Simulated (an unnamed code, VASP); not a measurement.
## One calculation of EuS, two programs

```
CELL_PARAMETERS angstrom
0.00000 2.97850 2.97850
2.97850 0.00000 2.97850
2.97850 2.97850 0.00000
ATOMIC_POSITIONS crystal
Eu 0.50000 0.50000 0.50000
S 0.00000 0.00000 0.00000
```

Alike in both runs: task single point; functional PBE; dispersion D4; k mesh 8 × 8 × 8; occupations gaussian, width 0.05 eV; collinear spin; Hubbard terms Eu f U = 6.0 eV.

|  | VASP | unnamed code |
| --- | --- | --- |
| version | VASP 6.6.1 | unnamed code |
| potentials or method | VASP PAW PBE potentials, release 64 (Eu, S) | scalar-relativistic, plane waves, PAW |
| plane-wave cutoff (eV) | 600 | 420 |
| valence electrons in the cell | 23 | 23 |

|  | VASP | unnamed code | unnamed code less VASP |
| --- | --- | --- | --- |
| gap on the k mesh at the Fermi level (eV) | 0.42 | 0.70 | +0.280 |
| pressure (GPa) | -0.8 | -1.1 | -0.30 |
| net moment per atom (μB) | 3.50 | 3.50 | 0.000 |
| size of the moment on the site where the two differ most (μB) | 6.72 | 6.86 | +0.143 |

Site moments also hang on the region over which each program counts them. The programs project onto different local orbitals, so the same U acts differently, and such runs can settle in different states. The unnamed code's warnings: stability check not made, stress scf threshold loose.

Spin-orbit coupling is off throughout.

Run times:

- unnamed code: 3.1 s of wall time on 4 threads of an Intel Xeon Platinum 8488C (Sapphire Rapids), started by `dft run input.yaml --threads 4 --pin off --max-ram 6144MiB --backend cpu --events-out ev --progress --plain --runs-dir out`.

Each time is that of a single run on a host shared with other jobs, which can slow it. A run may also have computed things that aren't shown. The unnamed code was a development build. These times show the scale of the cost.
